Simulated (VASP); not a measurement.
# KMnS3 in VASP: single point with LDA

Aim: the single point of KMnS3 with LDA.

Everything below comes from runs of VASP 6.6.1. Logs are shortened: lines on timing, memory, paths and dates and some standing lists are left out, and cuts for length are marked.

## 1. The cell of the first run

The typed cell holds 10 atoms: a = 6.745 Å, b = 6.745 Å, c = 5.659 Å, α = 90.00°, β = 90.00°, γ = 120.00°.

## 2. Single point, LDA

Contents of POSCAR:

```
KMnS3
1.0
    6.7449365800      0.0000000000      0.0000000000
   -3.3724677900      5.8412860100      0.0000000000
    0.0000000000      0.0000000000      5.6592043200
K S Mn
2 6 2
Direct
    0.3333000000      0.6667000000      0.7500000000
    0.6666000000      0.3333000000      0.2500000000
    0.1686000000      0.3372000000      0.2500000000
    0.8314000000      0.1686000000      0.7500000000
    0.6628000000      0.8314000000      0.2500000000
    0.8314000000      0.6628000000      0.7500000000
    0.1686000000      0.8314000000      0.2500000000
    0.3372000000      0.1686000000      0.7500000000
    0.0000000000      0.0000000000      0.0000000000
    0.0000000000      0.0000000000      0.5000000000
```

Contents of INCAR.step1:

```
PREC = Accurate
ENCUT = 520
EDIFF = 1E-6
ISMEAR = -1
SIGMA = 0.0544
LREAL = F
LASPH = T
NELM = 100
ALGO = Normal
ISIF = 2
LWAVE = F
LCHARG = T
LMAXMIX = 4
NBANDS = 51
```

Contents of KPOINTS.step1:

```
Automatic mesh
0
Gamma
  6 6 6
```

Contents of INCAR.step2:

```
PREC = Accurate
ENCUT = 520
EDIFF = 1E-6
ISMEAR = -5
SIGMA = 0.0544
LREAL = F
LASPH = T
NELM = 100
ALGO = Normal
ISIF = 2
LWAVE = F
LCHARG = F
LMAXMIX = 4
LORBIT = 11
NEDOS = 1001
ICHARG = 11
```

Contents of KPOINTS.step2:

```
Automatic mesh
0
Gamma
  9 9 9
```

Potentials or basis: VASP PAW LDA potentials, release 64 (K_sv, S, Mn_pv).

Run with:

```console
cat potpaw_LDA.64/K_sv/POTCAR potpaw_LDA.64/S/POTCAR potpaw_LDA.64/Mn_pv/POTCAR > POTCAR
cp INCAR.step1 INCAR
cp KPOINTS.step1 KPOINTS
mpirun -np 1 vasp_std > vasp.out
cp INCAR.step2 INCAR
cp KPOINTS.step2 KPOINTS
mpirun -np 1 vasp_std > vasp.out
```

OUTCAR:

```text
PREC = Accurate
   ENCUT = 520
   EDIFF = 1E-6
   ISMEAR = -5
   LREAL = F
   LASPH = T
   NELM = 100
   ISIF = 2
   LORBIT = 11
   ICHARG = 11

 ion  position               nearest neighbor table
   1  0.333  0.667  0.750-
   2  0.667  0.333  0.250-
   3  0.169  0.337  0.250-   9 2.43  10 2.43
   4  0.831  0.169  0.750-   9 2.43  10 2.43
   5  0.663  0.831  0.250-   9 2.43  10 2.43
   6  0.831  0.663  0.750-   9 2.43  10 2.43
   7  0.169  0.831  0.250-   9 2.43  10 2.43
   8  0.337  0.169  0.750-   9 2.43  10 2.43
   9  0.000  0.000  0.000-   3 2.43   6 2.43   4 2.43   7 2.43   5 2.43   8 2.43  10 2.83  10 2.83

  10  0.000  0.000  0.500-   3 2.43   6 2.43   4 2.43   7 2.43   5 2.43   8 2.43   9 2.83   9 2.83

  LATTYP: Found a hexagonal cell.
 ALAT       =     6.7449365800
 C/A-ratio  =     0.8390300269

  Lattice vectors:

 A1 = (   6.7449365800,   0.0000000000,   0.0000000000)
 A2 = (  -3.3724677900,   5.8412860100,   0.0000000000)
 A3 = (   0.0000000000,   0.0000000000,   5.6592043200)

Analysis of symmetry for initial positions (statically):
=====================================================================
 Subroutine PRICEL returns:
 Original cell was already a primitive cell.

 Routine SETGRP: Setting up the symmetry group for a
 hexagonal supercell.

 Subroutine GETGRP returns: Found  4 space group operations
 (whereof  2 operations were pure point group operations)
 out of a pool of 24 trial point group operations.

The static configuration has the point symmetry C_2 .
 The point group associated with its full space group is C_2v.

Analysis of symmetry for dynamics (positions and initial velocities):
=====================================================================
 Subroutine PRICEL returns:
 Original cell was already a primitive cell.

 Routine SETGRP: Setting up the symmetry group for a
 hexagonal supercell.

 Subroutine GETGRP returns: Found  4 space group operations
 (whereof  2 operations were pure point group operations)
 out of a pool of 24 trial point group operations.

The dynamic configuration has the point symmetry C_2 .
 The point group associated with its full space group is C_2v.

 Subroutine INISYM returns: Found  4 space group operations
 (whereof  2 operations are pure point group operations),
 and found     1 'primitive' translations

----------------------------------------------------------------------------------------

                                     Primitive cell

  volume of cell :     222.9676

  direct lattice vectors                    reciprocal lattice vectors
     6.744936580  0.000000000  0.000000000     0.148259363  0.085597576  0.000000000
    -3.372467790  5.841286010  0.000000000     0.000000000  0.171195178  0.000000000
     0.000000000  0.000000000  5.659204320     0.000000000  0.000000000  0.176703286

  length of vectors
     6.744936580  6.744935970  5.659204320     0.171195163  0.171195178  0.176703286

  position of ions in fractional coordinates (direct lattice)
     0.333300000  0.666700000  0.750000000
     0.666600000  0.333300000  0.250000000
     0.168600000  0.337200000  0.250000000
     0.831400000  0.168600000  0.750000000
     0.662800000  0.831400000  0.250000000
     0.831400000  0.662800000  0.750000000
     0.168600000  0.831400000  0.250000000
     0.337200000  0.168600000  0.750000000
     0.000000000  0.000000000  0.000000000
     0.000000000  0.000000000  0.500000000

  ion indices of the primitive-cell ions
   primitive index   ion index
                 1           1
                 2           2
                 3           3
                 4           4
                 5           5
                 6           6
                 7           7
                 8           8
                 9           9
                10          10

----------------------------------------------------------------------------------------

 KPOINTS: Automatic mesh

Automatic generation of k-mesh.
 Grid dimensions read from file:
 generate k-points for:    9    9    9

 Generating k-lattice:

  Cartesian coordinates                     Fractional coordinates (reciprocal lattice)
     0.016473263  0.009510842  0.000000000     0.111111111 -0.000000000  0.000000000
     0.000000000  0.019021686  0.000000000     0.000000000  0.111111111  0.000000000
     0.000000000  0.000000000  0.019633698     0.000000000  0.000000000  0.111111111

  Length of vectors
     0.019021685  0.019021686  0.019633698

  Shift w.r.t. Gamma in fractional coordinates (k-lattice)
     0.000000000  0.000000000  0.000000000

 TETIRR: Found   1769 inequivalent tetrahedra from     4374

 Subroutine IBZKPT returns following result:
 ===========================================

 Found    125 irreducible k-points:

 Following reciprocal coordinates:
            Coordinates               Weight
  0.000000  0.000000  0.000000      1.000000
  0.111111 -0.000000  0.000000      4.000000
  0.000000  0.111111  0.000000      2.000000
  0.222222 -0.000000  0.000000      4.000000
  0.000000  0.222222  0.000000      2.000000
  0.333333 -0.000000  0.000000      4.000000
[... 16 lines left out ...]
 -0.222222 -0.444444  0.000000      4.000000
  0.444444  0.333333  0.000000      4.000000
 [... further k-points ...]
   k-points           NKPTS =    125   k-points in BZ     NKDIM =    125   number of bands    NBANDS=     48
   number of dos      NEDOS =   1001   number of ions     NIONS =     10
   total plane-waves  NPLWV = 105000
   dimension x,y,z NGX =    50 NGY =   50 NGZ =   42
   dimension x,y,z NGXF=   100 NGYF=  100 NGZF=   84
   ions per type =               2   6   2
   NGX,Y,Z   is equivalent  to a cutoff of  12.32, 12.32, 12.34 a.u.
   NGXF,Y,Z  is equivalent  to a cutoff of  24.65, 24.65, 24.68 a.u.
 SYSTEM =  unknown system
   PREC   = accura    normal or accurate (medium, high low for compatibility)
   ISTART =      0    job   : 0-new  1-cont  2-samecut
   ICHARG =     11    charge: 1-file 2-atom 10-const
   ISPIN  =      1    spin polarized calculation?
   LNONCOLLINEAR =      F non collinear calculations
   LSORBIT =      F    spin-orbit coupling
   LASPH  =      T    aspherical Exc in radial PAW
   ENCUT  =  520.0 eV  38.22 Ry    6.18 a.u.  12.54 12.54 10.52*2*pi/ulx,y,z
   NELM   =    100;   NELMIN=  2; NELMDL=  0     # of ELM steps
   EDIFF  = 0.1E-05   stopping-criterion for ELM
   LREAL  =      F    real-space projection
   EDIFFG = 0.1E-04   stopping-criterion for IOM
   NSW    =      0    number of steps for IOM
   IBRION =     -1    ionic relax: 0-MD 1-quasi-New 2-CG
   NFREE  =      0    steps in history (QN), initial steepest desc. (CG)
   ISIF   =      2    stress and relaxation
   ISYM   =      2    0-nonsym 1-usesym 2-fastsym
   POTIM  = 0.5000    time-step for ionic-motion
   TEBEG  =    0.0;   TEEND  =   0.0 temperature during run
   PSTRESS=    0.0 pullay stress
   NELECT =      80.0000    total number of electrons
   NUPDOWN=      -1.0000    fix difference up-down
   EMIN   =  10.00;   EMAX   =-10.00  energy-range for DOS
   EFERMI =   0.00;   METHOD = LEGACY
   ISMEAR =    -5;   SIGMA  =   0.05  broadening in eV -4-tet -1-fermi 0-gaus
   EFERMI_NEDOS =   21; number of points for ismear=-14 and -15
   IALGO  =     38    algorithm
   IMIX   =      4    mixing-type and parameters
     AMIX     =   0.40;   BMIX     =  1.00
     AMIX_MAG =   1.60;   BMIX_MAG =  1.00
  volume/ion in A,a.u.               =      22.30       150.47
  Fermi-wavevector in a.u.,A,eV,Ry     =   1.163298  2.198314 18.412245  1.353262
  Thomas-Fermi vector in A             =   2.299849
   LORBIT       =     11    0 simple, 1 ext, 2 COOP (PROOUT), +10 PAW based schemes
   GGA     = CA    functional components
   LHFCALC =     F    Hartree Fock is set to
   AEXX    =    0.0000 exact exchange contribution
   IVDW    =     0    specifies the selected vdW correction
   LEPSILON=     F    determine dielectric tensor
   LRPA    =     F    only Hartree local field effects (RPA)
 non-spin polarized calculation
 Fermi weights with tetrahedron method with Bloechl corrections
  energy-cutoff  :      520.00
  volume of cell :      222.97
 maximum number of plane-waves:      6057
 NGX is ok and might be reduce to    50

 number of electron      80.0000016 magnetization

 Free energy of the ion-electron system (eV)
  ---------------------------------------------------
  ext. energy  EPLUGINS =         0.00000000
  ---------------------------------------------------
  free energy    TOTEN  =       -54.52581590 eV

  energy without entropy =      -54.52581590  energy(sigma->0) =      -54.52581590

 E-fermi :   2.5462     XC(G=0):  -9.6791

 val. band max:        2.5836881411   @ k =   0.0000   0.0000   0.1111
 cond. band min:       2.5280594020   @ k =   0.3333  -0.0000   0.2222
 fundamental gap:     -0.0556287391
 Fermi energy:         2.5461524940

 k-point     1 :       0.0000    0.0000    0.0000
  band No.  band energies     occupation
      1     -45.3272      2.00000
      2     -45.2171      2.00000
      3     -45.1618      2.00000
      4     -45.1618      2.00000
      5     -45.1499      2.00000
      6     -45.1499      2.00000
[... 40 lines left out ...]
     47       5.2685      0.00000
     48       5.2685      0.00000
[... 1171 lines left out ...]
     47       4.4481      0.00000
     48       4.8989      0.00000

 [... further k-points ...]

------------------------ aborting loop because EDIFF is reached ----------------------------------------

  FORCE on cell =-STRESS in cart. coord.  units (eV):
  Direction    XX          YY          ZZ          XY          YZ          ZX
  --------------------------------------------------------------------------------------
  -------------------------------------------------------------------------------------
  Total      -10.9625927    -10.9419360    -10.8530394     -0.0000009      0.0000000      0.0000000
  in kB      -78.7738635    -78.6254308    -77.9866466     -0.0000067      0.0000000      0.0000000
  external PRESSURE =     -78.4619803 kB  Pullay stress =       0.0000000 kB

 VOLUME and BASIS-vectors are now :
 -----------------------------------------------------------------------------
  energy-cutoff  :      520.00
  volume of cell :      222.97
      direct lattice vectors                 reciprocal lattice vectors
     6.744936580  0.000000000  0.000000000     0.148259363  0.085597576  0.000000000
    -3.372467790  5.841286010  0.000000000     0.000000000  0.171195178  0.000000000
     0.000000000  0.000000000  5.659204320     0.000000000  0.000000000  0.176703286

 POSITION                                       TOTAL-FORCE (eV/Angst)
 -----------------------------------------------------------------------------------
     -0.00034      3.89439      4.24440         0.000333     -0.000018     -0.000000
      3.37213      1.94690      1.41480         0.000333      0.000018     -0.000000
      0.00000      1.96968      1.41480        -0.000412     -2.218682      0.000000
      5.03914      0.98484      4.24440         1.923565     -1.110866     -0.000000
      1.66667      4.85645      1.41480         1.923566      1.110866     -0.000000
      3.37247      3.87160      4.24440        -0.000412      2.218682     -0.000000
     -1.66667      4.85645      1.41480        -1.923836      1.110842     -0.000000
      1.70579      0.98484      4.24440        -1.923836     -1.110842      0.000000
      0.00000      0.00000      0.00000         0.000349      0.000000     -0.000000
      0.00000      0.00000      2.82960         0.000349      0.000000     -0.000000
 -----------------------------------------------------------------------------------
    total drift:                               -0.000029     -0.000000     -0.000000

  FREE ENERGIE OF THE ION-ELECTRON SYSTEM (eV)
  ---------------------------------------------------
  free  energy   TOTEN  =       -54.5258158954 eV

  energy  without entropy=      -54.5258158954  energy(sigma->0) =      -54.52581590

 total charge

# of ion       s       p       d       tot
------------------------------------------
    1        1.955   5.554   0.026   7.536
    2        1.955   5.554   0.026   7.536
    3        1.368   2.210   0.000   3.578
    4        1.368   2.210   0.000   3.578
    5        1.368   2.210   0.000   3.578
    6        1.368   2.210   0.000   3.578
    7        1.368   2.210   0.000   3.578
    8        1.368   2.210   0.000   3.578
    9        0.280   6.278   5.090  11.648
   10        0.280   6.278   5.090  11.648
--------------------------------------------------
tot         12.678  36.924  10.233  59.835
```

It took 16 min on 1 thread of Intel Xeon 6975P-C (Granite Rapids), shared host; peak memory 0.99 GiB.

Results:

- Valence electrons inside the program's atomic spheres: K 7.54; S 3.58; Mn 11.65

Caveat: the run has no spin polarisation; semilocal functionals often make such compounds metallic where correlation or magnetic order opens a gap, which also shifts bond lengths. Spin polarisation is off, so any magnetic state and its effect on volume and gap are missing.
